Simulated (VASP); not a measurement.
# TiSi (CsCl type) (Pm-3m) in VASP: notebook

Aim: see how the results for TiSi (CsCl type) move with the level of theory and the settings. Levels: RPBE, PBE. Tasks: single point, relaxation of cell and atoms.

All numbers are computed with VASP 6.6.1; they aren't measurements. Logs are shortened: lines on timing, memory, paths and dates and some standing lists are left out, and cuts for length are marked.

**1. The cell of the first run**

Symmetry: Pm-3m, No. 221, cubic system. The conventional cell has a = 3.114 Å, b = 3.114 Å, c = 3.114 Å, α = 90.00°, β = 90.00°, γ = 90.00°. Within 3.6 Å of Ti (site symmetry m-3m) lie 8 Si at 2.70 Å and 6 Ti at 3.11 Å. Within 3.6 Å of Si (site symmetry m-3m) lie 8 Ti at 2.70 Å and 6 Si at 3.11 Å.

**2. Single point, RPBE**

The input, INCAR:

```
SYSTEM = TiSi
PREC = Accurate
ENCUT = 500
EDIFF = 1E-6
ISMEAR = -1
SIGMA = 0.05
LREAL = .False.
LASPH = .True.
NELM = 120
ALGO = Normal
ISIF = 2
LWAVE = .False.
LCHARG = .False.
GGA = RP
NBANDS = 15
GGA_COMPAT = .False.
```

The input, KPOINTS:

```
Automatic mesh
0
Gamma
  14 14 14
  0 0 0
```

The input, POSCAR:

```
TiSi
1.0
    3.1142322489      0.0000000000      0.0000000000
    0.0000000000      3.1142322489      0.0000000000
    0.0000000000      0.0000000000      3.1142322489
Ti Si
1 1
Direct
    0.0000000000      0.0000000000      0.0000000000
    0.5000000000      0.5000000000      0.5000000000
```

Potentials or basis: VASP PAW PBE potentials, release 64 (Ti_sv, Si).

Command:

```console
$ cat potpaw_PBE.64/Ti_sv/POTCAR potpaw_PBE.64/Si/POTCAR > POTCAR
$ mpirun -np 1 vasp_std > vasp.out
```

OUTCAR:

```text
SYSTEM = TiSi
   PREC = Accurate
   ENCUT = 500
   EDIFF = 1E-6
   ISMEAR = -1
   LREAL = .False.
   LASPH = .True.
   NELM = 120
   ISIF = 2
   GGA = RP

 ion  position               nearest neighbor table
   1  0.000  0.000  0.000-   2 2.70   2 2.70   2 2.70   2 2.70   2 2.70   2 2.70   2 2.70   2 2.70

   2  0.500  0.500  0.500-   1 2.70   1 2.70   1 2.70   1 2.70   1 2.70   1 2.70   1 2.70   1 2.70

  LATTYP: Found a simple cubic cell.
 ALAT       =     3.1142322489

  Lattice vectors:

 A1 = (   3.1142322489,   0.0000000000,   0.0000000000)
 A2 = (   0.0000000000,   3.1142322489,   0.0000000000)
 A3 = (   0.0000000000,   0.0000000000,   3.1142322489)

Analysis of symmetry for initial positions (statically):
=====================================================================
 Subroutine PRICEL returns:
 Original cell was already a primitive cell.

 Routine SETGRP: Setting up the symmetry group for a
 simple cubic supercell.

 Subroutine GETGRP returns: Found 48 space group operations
 (whereof 48 operations were pure point group operations)
 out of a pool of 48 trial point group operations.

The static configuration has the point symmetry O_h .

Analysis of symmetry for dynamics (positions and initial velocities):
=====================================================================
 Subroutine PRICEL returns:
 Original cell was already a primitive cell.

 Routine SETGRP: Setting up the symmetry group for a
 simple cubic supercell.

 Subroutine GETGRP returns: Found 48 space group operations
 (whereof 48 operations were pure point group operations)
 out of a pool of 48 trial point group operations.

The dynamic configuration has the point symmetry O_h .

 Subroutine INISYM returns: Found 48 space group operations
 (whereof 48 operations are pure point group operations),
 and found     1 'primitive' translations

----------------------------------------------------------------------------------------

                                     Primitive cell

  volume of cell :      30.2032

  direct lattice vectors                    reciprocal lattice vectors
     3.114232249  0.000000000  0.000000000     0.321106430  0.000000000  0.000000000
     0.000000000  3.114232249  0.000000000     0.000000000  0.321106430  0.000000000
     0.000000000  0.000000000  3.114232249     0.000000000  0.000000000  0.321106430

  length of vectors
     3.114232249  3.114232249  3.114232249     0.321106430  0.321106430  0.321106430

[... 85 lines left out ...]
   NFREE  =      0    steps in history (QN), initial steepest desc. (CG)
   ISIF   =      2    stress and relaxation
   ISYM   =      2    0-nonsym 1-usesym 2-fastsym
   POTIM  = 0.5000    time-step for ionic-motion
   TEBEG  =    0.0;   TEEND  =   0.0 temperature during run
   PSTRESS=    0.0 pullay stress
   NELECT =      16.0000    total number of electrons
   NUPDOWN=      -1.0000    fix difference up-down
   EMIN   =  10.00;   EMAX   =-10.00  energy-range for DOS
   EFERMI =   0.00;   METHOD = LEGACY
   ISMEAR =    -1;   SIGMA  =   0.05  broadening in eV -4-tet -1-fermi 0-gaus
   EFERMI_NEDOS =   21; number of points for ismear=-14 and -15
   IALGO  =     38    algorithm
   IMIX   =      4    mixing-type and parameters
     AMIX     =   0.40;   BMIX     =  1.00
     AMIX_MAG =   1.60;   BMIX_MAG =  1.00
  volume/ion in A,a.u.               =      15.10       101.91
  Fermi-wavevector in a.u.,A,eV,Ry     =   1.324638  2.503203 23.873673  1.754665
  Thomas-Fermi vector in A             =   2.454158
   LORBIT       =      0    0 simple, 1 ext, 2 COOP (PROOUT), +10 PAW based schemes
   GGA     = RP    functional components
   LHFCALC =     F    Hartree Fock is set to
   AEXX    =    0.0000 exact exchange contribution
   IVDW    =     0    specifies the selected vdW correction
   LEPSILON=     F    determine dielectric tensor
   LRPA    =     F    only Hartree local field effects (RPA)
 non-spin polarized calculation
  energy-cutoff  :      500.00
  volume of cell :       30.20
 maximum number of plane-waves:       784
 NGX is ok and might be reduce to    24
   NGX = 11   NGY = 11   NGZ = 11

 number of electron      15.9999998 magnetization

 Free energy of the ion-electron system (eV)
  ---------------------------------------------------
  ext. energy  EPLUGINS =         0.00000000
  ---------------------------------------------------
  free energy    TOTEN  =       -13.08596224 eV

  energy without entropy =      -13.06059020  energy(sigma->0) =      -13.07327622

 E-fermi :   9.8138     XC(G=0): -11.5282

 val. band max:        9.7988651316   @ k =   0.2857   0.2857   0.0714
 cond. band min:       9.8175861569   @ k =   0.5000   0.2143   0.0000
 fundamental gap:      0.0187210254
 Fermi energy:         9.8137917673

 k-point     1 :       0.0000    0.0000    0.0000
  band No.  band energies     occupation
      1     -47.0312      2.00000
      2     -23.1520      2.00000
      3     -23.1520      2.00000
      4     -23.1520      2.00000
      5      -1.4821      2.00000
      6       8.2629      2.00000
      7       8.2629      2.00000
      8      11.8300      0.00000
      9      11.8300      0.00000
     10      11.8300      0.00000
     11      12.2729      0.00000
     12      12.2729      0.00000
     13      12.2729      0.00000
     14      18.4280      0.00000
[... 401 lines left out ...]
      2     -23.3147      2.00000
      3     -23.2157      2.00000
      4     -23.1286      2.00000
      5       0.8824      2.00000
      6       5.4474      2.00000
      7       7.8588      2.00000
      8       9.6576      1.91581
      9      10.0000      0.04710
     10      11.3079      0.00000
     11      12.6350      0.00000
     12      14.0468      0.00000
     13      16.1382      0.00000
     14      16.9675      0.00000
     15      18.6737      0.00000

 [... further k-points ...]
[... 5 lines left out ...]
  --------------------------------------------------------------------------------------
  -------------------------------------------------------------------------------------
  Total        0.4690764      0.4690764      0.4690764     -0.0000000     -0.0000000      0.0000000
  in kB       24.8829094     24.8829094     24.8829094     -0.0000000     -0.0000000      0.0000000
  external PRESSURE =      24.8829094 kB  Pullay stress =       0.0000000 kB

 VOLUME and BASIS-vectors are now :
 -----------------------------------------------------------------------------
  energy-cutoff  :      500.00
  volume of cell :       30.20
      direct lattice vectors                 reciprocal lattice vectors
     3.114232249  0.000000000  0.000000000     0.321106430  0.000000000  0.000000000
     0.000000000  3.114232249  0.000000000     0.000000000  0.321106430  0.000000000
     0.000000000  0.000000000  3.114232249     0.000000000  0.000000000  0.321106430

 POSITION                                       TOTAL-FORCE (eV/Angst)
 -----------------------------------------------------------------------------------
      0.00000      0.00000      0.00000         0.000000      0.000000      0.000000
      1.55712      1.55712      1.55712         0.000000      0.000000      0.000000
 -----------------------------------------------------------------------------------
    total drift:                                0.000000      0.000000      0.000000

  FREE ENERGIE OF THE ION-ELECTRON SYSTEM (eV)
  ---------------------------------------------------
  free  energy   TOTEN  =       -13.0859622351 eV

  energy  without entropy=      -13.0605902033  energy(sigma->0) =      -13.07327622
```

stdout:

```text
POSCAR found type information on POSCAR TiSi
 POSCAR found :  2 types and       2 ions
 scaLAPACK will be used
 -----------------------------------------------------------------------------
|                                                                             |
|                                                                             |
|     You enforced a specific xc type in the INCAR file but a different       |
|     I HOPE YOU KNOW WHAT YOU ARE DOING!                                     |
|                                                                             |
 -----------------------------------------------------------------------------

 LDA part: xc-table for (Slater+PW92), standard interpolation
 POSCAR, INCAR and KPOINTS ok, starting setup
 FFT: planning ... GRIDC
 FFT: planning ... GRID_SOFT
 FFT: planning ... GRID
 WAVECAR not read
 entering main loop
```

Run time: 26 s. Hardware: 1 thread of Intel Xeon 8481C, shared host; peak memory 0.17 GiB.

What came out:

```
Free energy            : -13.0860 eV
Pressure               : 2.5 GPa
Band gap on the k mesh : zero (bands 8 and 9 overlap by 2.37 eV)
```

Levels at points of the mesh, in eV from the Fermi level:
| k point | band 5 | band 6 | band 7 | band 8 | band 9 | band 10 | band 11 | band 12 |
| --- | --- | --- | --- | --- | --- | --- | --- | --- |
| (0.00, 0.00, 0.00) | -11.30 | -1.55 | -1.55 | 2.02 | 2.02 | 2.02 | 2.46 | 2.46 |
| (0.50, 0.00, 0.00) | -8.49 | -6.23 | -0.49 | -0.36 | -0.36 | 2.28 | 3.17 | 5.97 |
| (0.50, 0.50, 0.00) | -7.41 | -3.47 | -3.47 | -1.53 | 0.76 | 0.76 | 3.06 | 3.75 |
| (0.50, 0.50, 0.50) | -4.25 | -4.25 | -4.25 | -3.53 | 2.88 | 2.88 | 2.88 | 3.13 |

Caveat: the PAW data sets were made with another functional, which shifts forces and pressure a little.

**3. Single point, PBE**

This run uses another cell than the first one, of 6.04 Å³/atom.

The input, INCAR:

```
PREC = Accurate ; ENCUT = 500
EDIFF = 1E-6 ; ISMEAR = -1
SIGMA = 0.05 ; LREAL = F
LASPH = T ; NELM = 120
ALGO = Normal ; ISIF = 2
LWAVE = F ; LCHARG = F
GGA = PE ; NBANDS = 15
GGA_COMPAT = F
```

The input, KPOINTS:

```
Automatic mesh
0
Gamma
  14 14 14
```

The input, POSCAR:

```
TiSi
1.0
    2.2945859398      0.0000000000      0.0000000000
    0.0000000000      2.2945859398      0.0000000000
    0.0000000000      0.0000000000      2.2945859398
Ti Si
1 1
Direct
    0.0000000000      0.0000000000      0.0000000000
    0.5000000000      0.5000000000      0.5000000000
```

Potentials or basis: VASP PAW PBE potentials, release 64 (Ti_sv, Si).

Command:

```console
$ cat potpaw_PBE.64/Ti_sv/POTCAR potpaw_PBE.64/Si/POTCAR > POTCAR
$ mpirun -np 1 vasp_std > vasp.out
```

Wall time 14 s (1 thread of Intel Xeon 8481C, shared host); peak memory 0.13 GiB.

The run converged, but its numbers aren't listed here, since they failed a check.

Caveat: the cell stands under pressure.

**4. Single point, PBE (13.59 Å³/atom)**

This run uses another cell than the first one, of 13.59 Å³/atom.

The input, INCAR:

```
SYSTEM = TiSi
PREC = Accurate
ENCUT = 500
EDIFF = 1E-6
ISMEAR = -1
SIGMA = 0.05
LREAL = .False.
LASPH = .True.
NELM = 120
ALGO = Normal
ISIF = 2
LWAVE = .False.
LCHARG = .False.
GGA = PE
NBANDS = 15
GGA_COMPAT = .False.
```

The input, KPOINTS:

```
regular mesh
0
Gamma
  14 14 14
  0 0 0
```

The input, POSCAR:

```
TiSi
1.0
    3.0067581775      0.0000000000      0.0000000000
    0.0000000000      3.0067581775      0.0000000000
    0.0000000000      0.0000000000      3.0067581775
Ti Si
1 1
Direct
    0.0000000000      0.0000000000      0.0000000000
    0.5000000000      0.5000000000      0.5000000000
```

Command:

```console
$ cat potpaw_PBE.64/Ti_sv/POTCAR potpaw_PBE.64/Si/POTCAR > POTCAR
$ mpirun -np 1 vasp_std > vasp.out
```

It took 29 s on 1 thread of Intel Xeon 8481C, shared host; peak memory 0.17 GiB.

It converged, with:

| Property | Result |
| --- | --- |
| Free energy | -13.6726 eV |
| Pressure | 16.0 GPa |
| Band gap on the k mesh | zero (bands 8 and 9 overlap by 2.69 eV) |

Levels at points of the mesh, in eV from the Fermi level:
| k point | band 5 | band 6 | band 7 | band 8 | band 9 | band 10 | band 11 | band 12 |
| --- | --- | --- | --- | --- | --- | --- | --- | --- |
| (0.00, 0.00, 0.00) | -11.90 | -1.87 | -1.87 | 2.27 | 2.27 | 2.27 | 2.82 | 2.82 |
| (0.50, 0.00, 0.00) | -8.74 | -6.67 | -0.62 | -0.41 | -0.41 | 2.59 | 3.66 | 5.97 |
| (0.50, 0.50, 0.00) | -7.79 | -3.61 | -3.61 | -1.71 | 0.79 | 0.79 | 3.53 | 4.51 |
| (0.50, 0.50, 0.50) | -4.73 | -4.73 | -4.73 | -3.18 | 3.18 | 3.18 | 3.18 | 3.62 |

Caveat: the cell stands under pressure.

**5. Relaxation of cell and atoms, PBE**

This run uses another cell than the first one, of 12.82 Å³/atom.

The input, INCAR:

```
ALGO = Normal ; EDIFF = 1E-7
EDIFFG = -0.005 ; ENCUT = 500
GGA = PE ; GGA_COMPAT = F
IBRION = 2 ; ISIF = 3
ISMEAR = -1 ; LASPH = T
LCHARG = F ; LREAL = F
LWAVE = F ; NELM = 120
NELMIN = 4 ; NSW = 60
PREC = Accurate ; SIGMA = 0.05
```

The input, KPOINTS:

```
k-points
0
Gamma
  14 14 14
```

The input, POSCAR:

```
TiSi
1.0
    2.9490149925      0.0000000000      0.0000000000
    0.0000000000      2.9490149925      0.0000000000
    0.0000000000      0.0000000000      2.9490149925
Ti Si
1 1
Direct
    0.0000000000      0.0000000000      0.0000000000
    0.5000000000      0.5000000000      0.5000000000
```

Potentials or basis: VASP PAW PBE potentials, release 64 (Ti_sv, Si).

Command:

```console
$ cat potpaw_PBE.64/Ti_sv/POTCAR potpaw_PBE.64/Si/POTCAR > POTCAR
$ mpirun -np 1 vasp_std > vasp.out
```

OUTCAR:

```text
EDIFF = 1E-7
   EDIFFG = -0.005
   ENCUT = 500
   GGA = PE
   IBRION = 2
   ISIF = 3
   ISMEAR = -1
   LASPH = T
   LREAL = F
   NELM = 120
   NELMIN = 4
   NSW = 60
   PREC = Accurate

 ion  position               nearest neighbor table
   1  0.000  0.000  0.000-   2 2.55   2 2.55   2 2.55   2 2.55   2 2.55   2 2.55   2 2.55   2 2.55

   2  0.500  0.500  0.500-   1 2.55   1 2.55   1 2.55   1 2.55   1 2.55   1 2.55   1 2.55   1 2.55

  LATTYP: Found a simple cubic cell.
 ALAT       =     2.9490149925

  Lattice vectors:

 A1 = (   2.9490149925,   0.0000000000,   0.0000000000)
 A2 = (   0.0000000000,   2.9490149925,   0.0000000000)
 A3 = (   0.0000000000,   0.0000000000,   2.9490149925)

Analysis of symmetry for initial positions (statically):
=====================================================================
 Subroutine PRICEL returns:
 Original cell was already a primitive cell.

[... 188 lines left out ...]
      8      14.2433      0.00000
      9      14.2433      0.00000
     10      14.2433      0.00000
     11      14.8412      0.00000
     12      14.8412      0.00000
[... 452 lines left out ...]
--------------------------------------- Ionic step        4  -------------------------------------------

 number of electron      15.9999999 magnetization

 Free energy of the ion-electron system (eV)
  ---------------------------------------------------
  ext. energy  EPLUGINS =         0.00000000
  ---------------------------------------------------
  free energy    TOTEN  =       -13.80821113 eV

  energy without entropy =      -13.78279929  energy(sigma->0) =      -13.79550521

 E-fermi :   9.7285     XC(G=0): -11.6028

 val. band max:        9.7267356171   @ k =   0.5000   0.2143   0.0000
 cond. band min:       9.7394836472   @ k =   0.2143   0.2143   0.0000
 fundamental gap:      0.0127480301
 Fermi energy:         9.7285240466

 k-point     1 :       0.0000    0.0000    0.0000
  band No.  band energies     occupation
      1     -46.9639      2.00000
      2     -23.1568      2.00000
      3     -23.1568      2.00000
      4     -23.1568      2.00000
      5      -1.5520      2.00000
      6       8.1851      2.00000
      7       8.1851      2.00000
      8      11.7404      0.00000
      9      11.7404      0.00000
     10      11.7404      0.00000
     11      12.2017      0.00000
     12      12.2017      0.00000
[... 374 lines left out ...]
  FREE ENERGIE OF THE ION-ELECTRON SYSTEM (eV)
  ---------------------------------------------------
  free  energy   TOTEN  =       -13.8082111344 eV

  energy  without entropy=      -13.7827992930  energy(sigma->0) =      -13.79550521

 reached required accuracy - stopping structural energy minimisation
```

CONTCAR:

```text
TiSi
   1.00000000000000
     3.1121438070503018   -0.0000000000000000   -0.0000000000000000
    -0.0000000000000000    3.1121438070503018    0.0000000000000000
    -0.0000000000000000    0.0000000000000000    3.1121438070503018
  Ti              Si
     1     1
Direct
     0.0000000000000000    0.0000000000000000    0.0000000000000000
     0.5000000000000000    0.5000000000000000    0.5000000000000000

  0.00000000E+00  0.00000000E+00  0.00000000E+00
  0.00000000E+00  0.00000000E+00  0.00000000E+00
```

Run time: 1.8 min. Hardware: 1 thread of Intel Xeon 8481C, shared host; peak memory 0.17 GiB.

Results:

- Free energy: -13.8082 eV
- Relaxed volume: 15.07 Å³/atom
- Relaxed cell: a = 3.112 Å, b = 3.112 Å, c = 3.112 Å, α = 90.00°, β = 90.00°, γ = 90.00°
- Space group after relaxing (to 0.1 Å): Pm-3m (No. 221)
- Energy gained by relaxing: 171.8 meV/atom
- Ionic steps: 4
- Pressure after relaxing: 0.0 GPa
- Band gap on the k mesh: zero (bands 8 and 9 overlap by 2.37 eV)

The path:
```csv
step,energy change (eV),largest force (eV/Å),pressure (GPa),volume (Å³)
1,0.0000,0.0000,27.69,25.65
2,-0.1237,0.0000,-13.51,34.78
3,-0.3434,0.0000,-0.35,30.24
4,-0.3435,0.0000,0.05,30.14
```

Final structure:
```xyz
2
Lattice="3.1121 0.0000 0.0000 0.0000 3.1121 0.0000 0.0000 0.0000 3.1121" Properties=species:S:1:pos:R:3 pbc="T T T"
Ti    0.0000    0.0000    0.0000
Si    1.5561    1.5561    1.5561
```

Levels at points of the mesh, in eV from the Fermi level:
```
           k point  band 6  band 7  band 8  band 9  band 10  band 11
(0.00, 0.00, 0.00)   -1.54   -1.54    2.01    2.01     2.01     2.47
(0.50, 0.00, 0.00)   -6.20   -0.49   -0.36   -0.36     2.27     3.18
(0.50, 0.50, 0.00)   -3.43   -3.43   -1.52    0.76     0.76     3.07
(0.50, 0.50, 0.50)   -4.24   -4.24   -3.56    2.93     2.93     2.93
```

Caveat: the volume moved by over 15 % at a fixed basis, so the end points are rough.

**6. The runs side by side**

| task | level | cell | gap on the mesh (eV) | pressure (GPa) |
| --- | --- | --- | --- | --- |
| single point | RPBE | a = 3.114 Å, 2 atoms | none | 2.5 |
| single point | PBE | a = 3.007 Å, 2 atoms | none | 16.0 |
| relaxation of cell and atoms | PBE | relaxed from a = 2.949 Å, 2 atoms | none | 0.0 |

Alike in all rows: potentials or basis VASP PAW PBE potentials, release 64 (Ti_sv, Si); no spin polarisation; k mesh 14 × 14 × 14; cutoff (eV) 500; smearing fermi-dirac 0.05 eV.

Caveats: the PAW data sets were made with another functional, which shifts forces and pressure a little (at least some runs); the cell stands under pressure (at least some runs); the volume moved by over 15 % at a fixed basis, so the end points are rough (at least some runs).

Absolute energies hang on the potentials; compare differences alone.

The gap in the log of VASP goes by the Fermi energy; the results here count the filled bands.